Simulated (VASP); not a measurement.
Wanted: the native input for a VASP 6.6.1 run.

```
Task                   : single point
Functional             : PBE
Potentials or basis    : VASP PAW PBE potentials, release 64 (Rh_pv, Si)
Cutoff                 : 520 eV
k mesh                 : 5 × 5 × 1
Occupations            : gaussian, width 0.1 eV
Spin                   : no spin polarisation
Dipole correction      : yes
Further INCAR settings : ALGO = Normal; EDIFF = 1e-06; NBANDS = 104
```

The structure of SiRh12 lies in POSCAR:

```
SiRh12
1.0
    5.4165863251      0.0000000000      0.0000000000
    0.0000000000      5.4165863251      0.0000000000
    0.0000000000      0.0000000000     19.1737394690
Rh Si
12 1
Direct
    0.2500000000      0.2500000000      0.2086186686
    0.2500000000      0.7500000000      0.2086186686
    0.7500000000      0.2500000000      0.2086186686
    0.7500000000      0.7500000000      0.2086186686
    0.0000000000      0.0000000000      0.3044995961
    0.0000000000      0.5000000000      0.3044995961
    0.5000000000      0.0000000000      0.3044995961
    0.5000000000      0.5000000000      0.3044995961
    0.2500000000      0.2500000000      0.4002213278
    0.2500000000      0.7500000000      0.4002213278
    0.7500000000      0.2500000000      0.4002213278
    0.7500000000      0.7500000000      0.4002213278
    0.2500000000      0.2500000000      0.5115951311
```

One way to write it, as run:

INCAR

```
SYSTEM = SiRh12
ALGO = Normal
DIPOL = 0.5 0.5 0.320
EDIFF = 1E-6
ENCUT = 520
GGA = PE
IDIPOL = 3
ISIF = 2
ISMEAR = 0
LASPH = .True.
LCHARG = .False.
LDIPOL = .True.
LREAL = .False.
LWAVE = .False.
NBANDS = 104
NELM = 60
PREC = Accurate
SIGMA = 0.1
```

KPOINTS

```
k-points
0
Gamma
  5 5 1
  0 0 0
```

Potentials or basis: VASP PAW PBE potentials, release 64 (Rh_pv, Si).

The run is started by

```bash
$ cat potpaw_PBE.64/Rh_pv/POTCAR potpaw_PBE.64/Si/POTCAR > POTCAR
$ mpirun -np 1 vasp_std > vasp.out
```

Results of the run:

The largest force is 0.477 eV/Å and the band gap on the k mesh is zero (bands 92 and 93 overlap by 0.77 eV).

Run time: 15 min on 1 thread of Intel(R) Xeon(R) Platinum 8124M CPU @ 3.00GHz (Skylake/Cascade Lake) (shared host), peak memory 0.63 GiB.
